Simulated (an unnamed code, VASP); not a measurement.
GaAs: VASP beside the unnamed code

File INCAR:

```
SYSTEM = GaAs
PREC = Accurate
ENCUT = 500
EDIFF = 1E-6
ISMEAR = -1
SIGMA = 0.02
LREAL = .FALSE.
LASPH = .TRUE.
NELM = 120
ALGO = Normal
ISIF = 2
LWAVE = .FALSE.
LCHARG = .TRUE.
GGA = PE
LELF = .TRUE.
LVHAR = .TRUE.
NBANDS = 16
GGA_COMPAT = .FALSE.
```

File KPOINTS:

```
regular mesh
0
G
  8 8 8
  0 0 0
```

File POSCAR:

```
GaAs
1.0
    0.0209648297      2.8540499245      2.8540499245
    2.8540499245      0.0209648297      2.8540499245
    2.8540499245      2.8540499245      0.0209648297
Ga As
1 1
Direct
    0.0004494528      0.0004494528      0.0004494528
    0.2495505472      0.2495505472      0.2495505472
```

Input for the unnamed code:

```yaml
crystal:
  lattice:
    - [0.0209648297, 2.8540499245, 2.8540499245]
    - [2.8540499245, 0.0209648297, 2.8540499245]
    - [2.8540499245, 2.8540499245, 0.0209648297]
  atoms:
    - { symbol: Ga, position: [0.0004494528, 0.0004494528, 0.0004494528] }
    - { symbol: As, position: [0.2495505472, 0.2495505472, 0.2495505472] }
kpoints:
  mp_grid: { grid: [8, 8, 8] }
  band_path:
    path:
      - [0.0, 0.0, 0.0]
      - [-0.5, -0.5, 0.0]
      - [-0.375, -0.375, 0.25]
      - [-0.375, 0.0, 0.375]
      - [0.0, 0.0, 0.5]
      - [-0.5, -0.25, 0.25]
    npoints: 1
hamiltonian:
  xc: pbe
scf:
  occupations: { method: fermi_dirac, width: 0.02 }
  n_extra_bands: 4
output:
  forces: true
  stress: true
  eigenvalues: true
```

Change from the starting cell: shear_111 strain +1.1%.

Alike in both runs: task single point; functional PBE; k mesh 8 × 8 × 8; occupations fermi-dirac, width 0.02 eV; no spin polarisation.

|  | VASP | unnamed code |
| --- | --- | --- |
| version | VASP 6.6.1 | unnamed code |
| potentials or method | VASP PAW PBE potentials, release 64 (Ga_d, As) | plane waves, PAW |
| plane-wave cutoff (eV) | 500 | 420 |
| valence electrons in the cell | 18 | 28 |

|  | VASP | unnamed code | unnamed code less VASP |
| --- | --- | --- | --- |
| pressure (GPa) | 2.1 | 2.0 | -0.16 |
| traceless stress, the component that is largest in VASP (GPa) | -0.41 | -0.41 | -0.001 |
| rms of the force components (eV/Å) | 0.006 | 0.005 | -0.0004 |

Atom by atom the forces differ by 0.000 eV/Å (rms over components). VASP's potentials hold 18 valence electrons a cell and the unnamed code's 28, so a difference there can come from the potentials and not from the codes.
